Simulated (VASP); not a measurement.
Input of a VASP 6.6.1 run:

Contents of INCAR:

```
SYSTEM = LiTi8O16
  ALGO = Normal
  EDIFF = 1E-7
  ENCUT = 520
  GGA = PE
  ISIF = 2
  ISMEAR = -1
  LASPH = .TRUE.
  LCHARG = .FALSE.
  LREAL = Auto
  LWAVE = .FALSE.
  NBANDS = 116
  NELECT = 194.0
  NELM = 80
  PREC = Accurate
  SIGMA = 0.01
```

File KPOINTS:

```
k-points
0
G
  1 1 1
  0 0 0
```

The input POSCAR:

```
LiTi8O16
1.0
    0.0000000000     -7.5970067500      0.0000000000
    7.5970067500      0.0000000000      0.0000000000
   -1.8992516900      1.8992516900      4.8515712600
Ti O Li
8 16 1
Direct
    0.0004954068      0.0049423574      0.0143986747
    0.3841652688      0.1175273861      0.5068703071
   -0.0023620467      0.5060038488      0.0074493680
    0.3860864673      0.6305256554      0.5098265812
    0.4981160215      0.0057068080      0.0074807136
    0.8711748210      0.1153402201      0.5040707150
    0.4988538415      0.5031570339      0.0003289232
    0.8722072252      0.6294078434      0.5072958018
    0.4996571571      0.2244317845      0.9142879219
    0.1037545011      0.1226996461      0.4207243711
    0.2781234965      0.0030863765      0.0999467685
    0.3799410642      0.3987751838      0.5940292491
    0.4977347049      0.7263253616      0.9141324283
    0.1035947483      0.6019855607      0.4202274728
    0.2764555926      0.5159851581      0.0927370203
    0.3778687335      0.8983157612      0.5947513565
    0.9875316759      0.2259301350      0.9216602843
    0.6039814112      0.1249452321      0.4197461205
    0.7762405669      0.0047999465      0.1004146611
    0.8995188702      0.3989814149      0.5947189319
    0.9856460456      0.7268016213      0.9171525804
    0.6027214994      0.6098754561      0.4164766565
    0.7758994159      0.5180958940      0.0977762961
    0.8908379899      0.8994350607      0.5979950301
    0.1211372123      0.3817850848      0.5089920138
```

Potentials or basis: VASP PAW PBE potentials, release 64 (Ti_sv, O, Li_sv).

Launch:

```sh
$ cat potpaw_PBE.64/Ti_sv/POTCAR potpaw_PBE.64/O/POTCAR potpaw_PBE.64/Li_sv/POTCAR > POTCAR
$ mpirun -np 1 vasp_gam > vasp.out
```

Predict the largest force.

0.049 eV/Å.

Forces on the atoms (eV/Å):
```
Ti  -0.034 -0.023 -0.008
Ti   0.008  0.031  0.005
Ti  -0.019 -0.018  0.001
Ti  -0.001  0.033 -0.001
Ti  -0.030 -0.015 -0.004
Ti   0.029 -0.006  0.011
Ti  -0.019 -0.019  0.004
Ti   0.016 -0.003 -0.003
O    0.031 -0.013  0.024
O   -0.012  0.002  0.027
O   -0.009  0.025 -0.027
O   -0.014 -0.006 -0.027
O    0.030 -0.011  0.037
O    0.017 -0.001  0.014
O   -0.002  0.026 -0.022
O   -0.004  0.011 -0.016
O    0.035 -0.001  0.015
O    0.012 -0.016  0.016
O   -0.009  0.011 -0.029
O   -0.023  0.010 -0.020
O    0.024  0.002  0.017
O    0.001 -0.032  0.014
O   -0.006  0.015 -0.016
O   -0.028  0.000 -0.013
Li   0.007 -0.002  0.001
```

Caveat: the k points lie up to 1.28 Å⁻¹ apart, too coarse for converged energies, forces and pressures; the cell carries a net charge on a neutralising background, which shifts energy and pressure.

Cost: the PBE single point behind this (25 atoms in its input) took 1.8 min of wall time on one MPI rank of Intel Xeon Platinum 8259CL (Skylake/Cascade Lake). The host was shared with other jobs.
